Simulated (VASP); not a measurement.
# Te (Pm-3m) in VASP: notebook

The runs below take Te through relaxation of cell and atoms, with PBEsol.

Everything below comes from runs of VASP 6.6.1. Logs are shortened: lines on timing, memory, paths and dates and some standing lists are left out, and cuts for length are marked.

## 1. The cell of the first run

Symmetry: Pm-3m, No. 221, cubic system. Conventional cell: a = 3.060 Å, b = 3.060 Å, c = 3.060 Å, α = 90.00°, β = 90.00°, γ = 90.00°. Te (site symmetry m-3m) has 6 Te at 3.06 Å within 4.0 Å.

This isn't the form of Te at room conditions, which is trigonal, of chains.

## 2. Relaxation of cell and atoms, PBEsol

File INCAR:

```
PREC     = Accurate       # precision mode
ENCUT    = 600            # plane-wave cutoff, eV
EDIFF    = 1E-6           # SCF threshold, eV
ISMEAR   = -1             # smearing method
SIGMA    = 0.05           # smearing width, eV
LREAL    = F              # projectors in reciprocal space
LASPH    = T              # aspherical terms in the spheres
NELM     = 100            # most SCF steps
ALGO     = Normal         # electronic algorithm
ISIF     = 3              # what is computed and relaxed
LWAVE    = F              # write WAVECAR
LCHARG   = F              # write CHGCAR
GGA      = PS             # functional
IBRION   = 2              # ionic algorithm
NSW      = 80             # ionic steps
EDIFFG   = -0.02          # ionic threshold
```

File KPOINTS:

```
regular mesh
0
Gamma
  15 15 15
```

File POSCAR:

```
Te
1.0
    3.0600000000      0.0000000000      0.0000000000
    0.0000000000      3.0600000000      0.0000000000
    0.0000000000      0.0000000000      3.0600000000
Te
1
Direct
    0.0000000000      0.0000000000      0.0000000000
```

Potentials or basis: VASP PAW PBE potentials, release 64 (Te).

Command:

```bash
$ cat potpaw_PBE.64/Te/POTCAR > POTCAR
$ mpirun -np 1 vasp_std > vasp.out
```

OUTCAR:

```text
PREC = Accurate
   ENCUT = 600
   EDIFF = 1E-6
   ISMEAR = -1
   LREAL = F
   LASPH = T
   NELM = 100
   ISIF = 3
   GGA = PS
   IBRION = 2
   NSW = 80
   EDIFFG = -0.02

 ion  position               nearest neighbor table
   1  0.000  0.000  0.000-

  LATTYP: Found a simple cubic cell.
 ALAT       =     3.0600000000

  Lattice vectors:

 A1 = (   3.0600000000,   0.0000000000,   0.0000000000)
 A2 = (   0.0000000000,   3.0600000000,   0.0000000000)
 A3 = (   0.0000000000,   0.0000000000,   3.0600000000)

Analysis of symmetry for initial positions (statically):
=====================================================================
 Subroutine PRICEL returns:
 Original cell was already a primitive cell.

 Routine SETGRP: Setting up the symmetry group for a
 simple cubic supercell.

 Subroutine GETGRP returns: Found 48 space group operations
 (whereof 48 operations were pure point group operations)
 out of a pool of 48 trial point group operations.

The static configuration has the point symmetry O_h .

Analysis of symmetry for dynamics (positions and initial velocities):
=====================================================================
 Subroutine PRICEL returns:
 Original cell was already a primitive cell.

 Routine SETGRP: Setting up the symmetry group for a
 simple cubic supercell.

 Subroutine GETGRP returns: Found 48 space group operations
 (whereof 48 operations were pure point group operations)
 out of a pool of 48 trial point group operations.

The dynamic configuration has the point symmetry O_h .

 Subroutine INISYM returns: Found 48 space group operations
 (whereof 48 operations are pure point group operations),
 and found     1 'primitive' translations

----------------------------------------------------------------------------------------

                                     Primitive cell

  volume of cell :      28.6526

  direct lattice vectors                    reciprocal lattice vectors
     3.060000000  0.000000000  0.000000000     0.326797386  0.000000000  0.000000000
     0.000000000  3.060000000  0.000000000     0.000000000  0.326797386  0.000000000
     0.000000000  0.000000000  3.060000000     0.000000000  0.000000000  0.326797386

  length of vectors
     3.060000000  3.060000000  3.060000000     0.326797386  0.326797386  0.326797386

  position of ions in fractional coordinates (direct lattice)
     0.000000000  0.000000000  0.000000000

  ion indices of the primitive-cell ions
   primitive index   ion index
                 1           1

----------------------------------------------------------------------------------------

 KPOINTS: regular mesh

Automatic generation of k-mesh.
 Grid dimensions read from file:
 generate k-points for:   15   15   15

 Generating k-lattice:

  Cartesian coordinates                     Fractional coordinates (reciprocal lattice)
     0.021786492  0.000000000  0.000000000     0.066666667  0.000000000  0.000000000
     0.000000000  0.021786492  0.000000000     0.000000000  0.066666667  0.000000000
     0.000000000  0.000000000  0.021786492     0.000000000  0.000000000  0.066666667

  Length of vectors
     0.021786492  0.021786492  0.021786492

  Shift w.r.t. Gamma in fractional coordinates (k-lattice)
     0.000000000  0.000000000  0.000000000

 Subroutine IBZKPT returns following result:
 ===========================================

 Found    120 irreducible k-points:

 Following reciprocal coordinates:
            Coordinates               Weight
  0.000000  0.000000  0.000000      1.000000
  0.066667  0.000000  0.000000      6.000000
  0.133333  0.000000  0.000000      6.000000
  0.200000  0.000000  0.000000      6.000000
  0.266667  0.000000  0.000000      6.000000
  0.333333  0.000000  0.000000      6.000000
[... 16 lines left out ...]
  0.266667  0.200000  0.000000     24.000000
  0.333333  0.200000  0.000000     24.000000
 [... further k-points ...]
   k-points           NKPTS =    120   k-points in BZ     NKDIM =    120   number of bands    NBANDS=      7
[... 39 lines left out ...]
  Thomas-Fermi vector in A             =   2.102434
   LORBIT       =      0    0 simple, 1 ext, 2 COOP (PROOUT), +10 PAW based schemes
   GGA     = PS    functional components
   LHFCALC =     F    Hartree Fock is set to
   AEXX    =    0.0000 exact exchange contribution
   IVDW    =     0    specifies the selected vdW correction
   LEPSILON=     F    determine dielectric tensor
   LRPA    =     F    only Hartree local field effects (RPA)
 conjugate gradient relaxation of ions
 non-spin polarized calculation
  energy-cutoff  :      600.00
  volume of cell :       28.65
 maximum number of plane-waves:       970
   NGX = 13   NGY = 13   NGZ = 13

--------------------------------------- Ionic step        1  -------------------------------------------

 number of electron       6.0000001 magnetization

 Free energy of the ion-electron system (eV)
  ---------------------------------------------------
  ext. energy  EPLUGINS =         0.00000000
  ---------------------------------------------------
  free energy    TOTEN  =        -3.46680915 eV

  energy without entropy =       -3.46266907  energy(sigma->0) =       -3.46473911

 E-fermi :   8.1432     XC(G=0): -10.0012

 val. band max:        8.1356754863   @ k =   0.2667   0.1333   0.0667
 cond. band min:       8.1806583733   @ k =   0.2667   0.1333   0.1333
 fundamental gap:      0.0449828870
 Fermi energy:         8.1431857042

 k-point     1 :       0.0000    0.0000    0.0000
  band No.  band energies     occupation
      1      -6.5872      2.00000
      2       9.4660      0.00000
      3       9.4660      0.00000
      4       9.4660      0.00000
      5      14.0139      0.00000
      6      14.0139      0.00000
      7      15.0111      0.00000

 k-point     2 :       0.0667    0.0000    0.0000
  band No.  band energies     occupation
      1      -6.5254      2.00000
      2       8.7073      0.00003
      3       9.5239      0.00000
      4       9.5239      0.00000
      5      14.0673      0.00000
      6      14.4735      0.00000
      7      15.4768      0.00000
[... 277 lines left out ...]
 POSITION                                       TOTAL-FORCE (eV/Angst)
 -----------------------------------------------------------------------------------
      0.00000      0.00000      0.00000         0.000000     -0.000000      0.000000
 -----------------------------------------------------------------------------------
    total drift:                                0.000000      0.000000      0.000000

  FREE ENERGIE OF THE ION-ELECTRON SYSTEM (eV)
  ---------------------------------------------------
  free  energy   TOTEN  =        -3.4862685921 eV

  energy  without entropy=       -3.4815988900  energy(sigma->0) =       -3.48393374

--------------------------------------- Ionic step        3  -------------------------------------------

 number of electron       5.9999999 magnetization

 Free energy of the ion-electron system (eV)
  ---------------------------------------------------
  ext. energy  EPLUGINS =         0.00000000
  ---------------------------------------------------
  free energy    TOTEN  =        -3.51268318 eV

  energy without entropy =       -3.50820177  energy(sigma->0) =       -3.51044247

 E-fermi :   6.9007     XC(G=0):  -9.6258

 val. band max:        6.8995856575   @ k =   0.4000   0.2667   0.2000
 cond. band min:       6.9167410140   @ k =   0.3333   0.3333   0.2000
 fundamental gap:      0.0171553565
 Fermi energy:         6.9006751773

 k-point     1 :       0.0000    0.0000    0.0000
  band No.  band energies     occupation
      1      -7.0742      2.00000
      2       8.1403      0.00000
      3       8.1403      0.00000
      4       8.1403      0.00000
      5      12.8903      0.00000
      6      12.8903      0.00000
      7      13.4072      0.00000

 k-point     2 :       0.0667    0.0000    0.0000
  band No.  band energies     occupation
      1      -7.0187      2.00000
      2       7.4732      0.00002
      3       8.1909      0.00000
      4       8.1909      0.00000
      5      12.9408      0.00000
      6      13.2079      0.00000
      7      13.9205      0.00000
[... 242 lines left out ...]
 POSITION                                       TOTAL-FORCE (eV/Angst)
 -----------------------------------------------------------------------------------
      0.00000      0.00000      0.00000         0.000000     -0.000000      0.000000
 -----------------------------------------------------------------------------------
    total drift:                                0.000000     -0.000000      0.000000

  FREE ENERGIE OF THE ION-ELECTRON SYSTEM (eV)
  ---------------------------------------------------
  free  energy   TOTEN  =        -3.5126831772 eV

  energy  without entropy=       -3.5082017654  energy(sigma->0) =       -3.51044247

 reached required accuracy - stopping structural energy minimisation
```

Wall time 19 s (1 thread of AMD EPYC 9R45 (Zen 5), shared host); peak memory 0.13 GiB.

What came out:

| Property | Result |
| --- | --- |
| Free energy | -3.5127 eV |
| Relaxed volume | 31.25 Å³/atom |
| Relaxed cell | a = 3.150 Å, b = 3.150 Å, c = 3.150 Å, α = 90.00°, β = 90.00°, γ = 90.00° |
| Space group after relaxing (to 0.1 Å) | Pm-3m (No. 221) |
| Energy gained by relaxing | 45.9 meV/atom |
| Ionic steps | 3 |
| Pressure after relaxing | 0.0 GPa |
| Band gap on the k mesh | zero (bands 3 and 4 overlap by 5.76 eV) |

The path:
| step | energy change (eV) | largest force (eV/Å) | pressure (GPa) | volume (Å³) |
| --- | --- | --- | --- | --- |
| 1 | 0.0000 | 0.0000 | 6.20 | 28.65 |
| 2 | -0.0195 | 0.0000 | -3.48 | 33.50 |
| 3 | -0.0459 | 0.0000 | -0.03 | 31.25 |

Final structure:
```cif
data_structure
_symmetry_space_group_name_H-M 'P 1'
_symmetry_Int_Tables_number 1
_cell_length_a 3.1497
_cell_length_b 3.1497
_cell_length_c 3.1497
_cell_angle_alpha 90.000
_cell_angle_beta 90.000
_cell_angle_gamma 90.000
_cell_volume 31.25
loop_
_atom_site_label
_atom_site_type_symbol
_atom_site_fract_x
_atom_site_fract_y
_atom_site_fract_z
_atom_site_occupancy
Te1 Te 0.00000 0.00000 0.00000 1
```

Levels at points of the mesh, in eV from the Fermi level:
```csv
k point,band 1,band 2,band 3,band 4,band 5,band 6
"(0.00, 0.00, 0.00)",-13.97,1.24,1.24,1.24,5.99,5.99
```

Caveat: the PAW data sets were made with another functional, which shifts forces and pressure a little; spin-orbit coupling is left out, which moves the levels of the heavy elements.

## 3. Relaxation of cell and atoms, PBEsol, target pressure 20 GPa, at which the enthalpy is minimised

File INCAR:

```
SYSTEM = Te
  PREC = Accurate
  ENCUT = 600
  EDIFF = 1E-6
  ISMEAR = -1
  SIGMA = 0.05
  LREAL = .False.
  LASPH = .True.
  NELM = 100
  ALGO = Normal
  ISIF = 3
  LWAVE = .False.
  LCHARG = .False.
  GGA = PS
  IBRION = 2
  NSW = 80
  EDIFFG = -0.02
  PSTRESS = 200.0
```

File KPOINTS:

```
Automatic mesh
0
Gamma
  15 15 15
  0 0 0
```

POSCAR is that of step 2.

Potentials or basis: VASP PAW PBE potentials, release 64 (Te).

Command:

```bash
$ cat potpaw_PBE.64/Te/POTCAR > POTCAR
$ mpirun -np 1 vasp_std > vasp.out
```

It took 30 s on 1 thread of AMD EPYC 9R45 (Zen 5), shared host; peak memory 0.14 GiB.

The run converged. Its results:

```
Free energy                                                : -3.2092 eV
Relaxed volume                                             : 25.33 Å³/atom
Relaxed cell                                               : a = 2.937 Å, b = 2.937 Å, c = 2.937 Å, α = 90.00°, β = 90.00°, γ = 90.00°
Space group after relaxing (to 0.1 Å)                      : Pm-3m (No. 221)
Energy change on relaxing (the run minimises the enthalpy) : +257.6 meV/atom
Ionic steps                                                : 5
Pressure after relaxing                                    : 20.0 GPa
Band gap on the k mesh                                     : zero (bands 3 and 4 overlap by 7.36 eV)
```

Step by step:
| step | energy change (eV) | largest force (eV/Å) | pressure (GPa) | volume (Å³) |
| --- | --- | --- | --- | --- |
| 1 | 0.0000 | 0.0000 | 6.20 | 28.65 |
| 2 | 1.7946 | 0.0000 | 74.27 | 19.59 |
| 3 | 0.2171 | 0.0000 | 18.19 | 25.67 |
| 4 | 0.2498 | 0.0000 | 19.69 | 25.39 |
| 5 | 0.2576 | 0.0000 | 20.04 | 25.33 |

Final structure:
```xyz
1
Lattice="2.9367 0.0000 0.0000 0.0000 2.9367 0.0000 0.0000 0.0000 2.9367" Properties=species:S:1:pos:R:3 pbc="T T T"
Te    0.0000    0.0000    0.0000
```

Levels at points of the mesh, in eV from the Fermi level:
| k point | band 1 | band 2 | band 3 | band 4 | band 5 | band 6 | band 7 |
| --- | --- | --- | --- | --- | --- | --- | --- |
| (0.00, 0.00, 0.00) | -15.95 | 1.43 | 1.43 | 1.43 | 5.70 | 5.70 | 7.43 |

Caveat: the cell is relaxed towards a set pressure, so the run minimises the enthalpy, not the energy; the PAW data sets were made with another functional, which shifts forces and pressure a little; spin-orbit coupling is left out, which moves the levels of the heavy elements.

## 4. Relaxation of cell and atoms, PBEsol, target pressure 40 GPa, at which the enthalpy is minimised

File INCAR:

```
SYSTEM = Te
PREC = Accurate ; ENCUT = 600
EDIFF = 1E-6 ; ISMEAR = -1
SIGMA = 0.05 ; LREAL = .FALSE.
LASPH = .TRUE. ; NELM = 60
ALGO = Normal ; ISIF = 3
LWAVE = .FALSE. ; LCHARG = .FALSE.
GGA = PS ; IBRION = 2
NSW = 80 ; EDIFFG = -0.02
PSTRESS = 400.0
```

File KPOINTS:

```
Automatic mesh
0
G
  15 15 15
  0 0 0
```

POSCAR is that of step 3.

Command:

```bash
$ cat potpaw_PBE.64/Te/POTCAR > POTCAR
$ mpirun -np 1 vasp_std > vasp.out
```

Wall time 45 s (1 thread of AMD EPYC 9R45 (Zen 5), shared host); peak memory 0.14 GiB.

It converged, with:

```yaml
Free_energy: -2.7003 eV
Relaxed_volume: 22.54 Å³/atom
Relaxed_cell: a = 2.825 Å, b = 2.825 Å, c = 2.825 Å, α = 90.00°, β = 90.00°, γ = 90.00°
Space_group_after_relaxing_to_0.1_Å: Pm-3m (No. 221)
Energy_change_on_relaxing_the_run_minimises_the_enthalpy: +766.5 meV/atom
Ionic_steps: 8
Pressure_after_relaxing: 40.0 GPa
Band_gap_on_the_k_mesh: zero (bands 3 and 4 overlap by 8.25 eV)
```

Step by step:
| step | energy change (eV) | largest force (eV/Å) | pressure (GPa) | volume (Å³) |
| --- | --- | --- | --- | --- |
| 1 | 0.0000 | 0.0000 | 6.20 | 28.65 |
| 2 | 17.3438 | 0.0000 | 732.12 | 10.19 |
| 3 | 0.5036 | 0.0000 | 30.33 | 23.74 |
| 4 | 0.6147 | 0.0000 | 34.65 | 23.20 |
| 5 | 0.7594 | 0.0000 | 39.75 | 22.57 |
| 6 | 0.7875 | 0.0000 | 40.71 | 22.46 |
| 7 | 0.7187 | 0.0000 | 38.40 | 22.74 |
| 8 | 0.7665 | 0.0000 | 40.01 | 22.54 |

Final structure:
```xyz
1
Lattice="2.8250 0.0000 0.0000 0.0000 2.8250 0.0000 0.0000 0.0000 2.8250" Properties=species:S:1:pos:R:3 pbc="T T T"
Te    0.0000    0.0000    0.0000
```

Levels at points of the mesh, in eV from the Fermi level:
| k point | band 1 | band 2 | band 3 | band 4 | band 5 | band 6 | band 7 |
| --- | --- | --- | --- | --- | --- | --- | --- |
| (0.00, 0.00, 0.00) | -17.27 | 1.51 | 1.51 | 1.51 | 5.55 | 5.55 | 7.99 |

Caveat: the cell is relaxed towards a set pressure, so the run minimises the enthalpy, not the energy; the volume moved by over 15 % at a fixed basis, so the end points are rough; the PAW data sets were made with another functional, which shifts forces and pressure a little; spin-orbit coupling is left out, which moves the levels of the heavy elements.

## 5. Relaxation of cell and atoms, PBEsol, target pressure 60 GPa, at which the enthalpy is minimised

File INCAR:

```
SYSTEM = Te
ALGO = Normal ; EDIFF = 1E-7
EDIFFG = -0.02 ; ENCUT = 600
GGA = PS ; IBRION = 2
ISIF = 3 ; ISMEAR = -1
LASPH = .True. ; LCHARG = .False.
LREAL = .False. ; LWAVE = .False.
NELM = 60 ; NSW = 80
PREC = Accurate ; PSTRESS = 600.0
SIGMA = 0.05
```

File KPOINTS:

```
k-points
0
Gamma
  15 15 15
  0 0 0
```

POSCAR is that of step 4.

Command:

```bash
$ cat potpaw_PBE.64/Te/POTCAR > POTCAR
$ mpirun -np 1 vasp_std > vasp.out
```

Wall time 70 s (1 thread of AMD EPYC 9R45 (Zen 5), shared host); peak memory 0.17 GiB.

The run converged. Its results:

| Quantity | Value |
| --- | --- |
| Free energy | -2.1289 eV |
| Relaxed volume | 20.68 Å³/atom |
| Relaxed cell | a = 2.745 Å, b = 2.745 Å, c = 2.745 Å, α = 90.00°, β = 90.00°, γ = 90.00° |
| Space group after relaxing (to 0.1 Å) | Pm-3m (No. 221) |
| Energy change on relaxing (the run minimises the enthalpy) | +1337.9 meV/atom |
| Ionic steps | 19 |
| Pressure after relaxing | 59.9 GPa |
| Band gap on the k mesh | zero (bands 3 and 4 overlap by 8.82 eV) |

Step by step:
| step | energy change (eV) | largest force (eV/Å) | pressure (GPa) | volume (Å³) |
| --- | --- | --- | --- | --- |
| 1 | 0.0000 | 0.0000 | 6.20 | 28.65 |
| 2 | 106.9826 | 0.0000 | 6807.98 | 4.41 |
| 3 | 0.3061 | 0.0000 | 22.17 | 24.96 |
| 4 | 0.4638 | 0.0000 | 28.74 | 23.96 |
| 5 | 1.4204 | 0.0000 | 62.72 | 20.46 |
| 6 | 1.3324 | 0.0000 | 59.66 | 20.69 |
| 7 | 1.3326 | 0.0000 | 59.66 | 20.69 |
| 8 | 1.3332 | 0.0000 | 59.67 | 20.69 |
| 9 | 1.3332 | 0.0000 | 59.68 | 20.69 |
| 10 | 1.3332 | 0.0000 | 59.68 | 20.69 |
| 11 | 1.3332 | 0.0000 | 59.68 | 20.69 |
| 12 | 1.3332 | 0.0000 | 59.68 | 20.69 |
| 13 | 1.3333 | 0.0000 | 59.69 | 20.69 |
| 14 | 1.3333 | 0.0000 | 59.69 | 20.69 |
| 15 | 1.3335 | 0.0000 | 59.69 | 20.69 |
| 16 | 1.3338 | 0.0000 | 59.70 | 20.69 |
| 17 | 1.3344 | 0.0000 | 59.72 | 20.69 |
| 18 | 1.3356 | 0.0000 | 59.77 | 20.69 |
| 19 | 1.3379 | 0.0000 | 59.85 | 20.68 |

Final structure:
```xyz
1
Lattice="2.7448 0.0000 0.0000 0.0000 2.7448 0.0000 0.0000 0.0000 2.7448" Properties=species:S:1:pos:R:3 pbc="T T T"
Te    0.0000    0.0000    0.0000
```

Levels at points of the mesh, in eV from the Fermi level:
| k point | band 1 | band 2 | band 3 | band 4 | band 5 | band 6 | band 7 |
| --- | --- | --- | --- | --- | --- | --- | --- |
| (0.00, 0.00, 0.00) | -18.28 | 1.62 | 1.62 | 1.62 | 5.53 | 5.53 | 8.51 |

Caveat: the cell is relaxed towards a set pressure, so the run minimises the enthalpy, not the energy; the volume moved by over 15 % at a fixed basis, so the end points are rough; the PAW data sets were made with another functional, which shifts forces and pressure a little; spin-orbit coupling is left out, which moves the levels of the heavy elements.

## 6. Overview

```csv
cell,gap on the mesh (eV),pressure (GPa)
relaxed,none,0.0
relaxed to 20 GPa,none,20.0
relaxed to 40 GPa,none,40.0
relaxed to 60 GPa,none,59.9
```

Alike in all rows: task relaxation of cell and atoms; level PBEsol; potentials or basis VASP PAW PBE potentials, release 64 (Te); no spin polarisation; k mesh 15 × 15 × 15; cutoff (eV) 600; smearing fermi-dirac 0.05 eV.

Caveats: the PAW data sets were made with another functional, which shifts forces and pressure a little; spin-orbit coupling is left out, which moves the levels of the heavy elements; the cell is relaxed towards a set pressure, so the run minimises the enthalpy, not the energy (at least some runs); the volume moved by over 15 % at a fixed basis, so the end points are rough (at least some runs).

Absolute energies hang on the potentials; compare differences alone.

The gap in the log of VASP goes by the Fermi energy; the results here count the filled bands.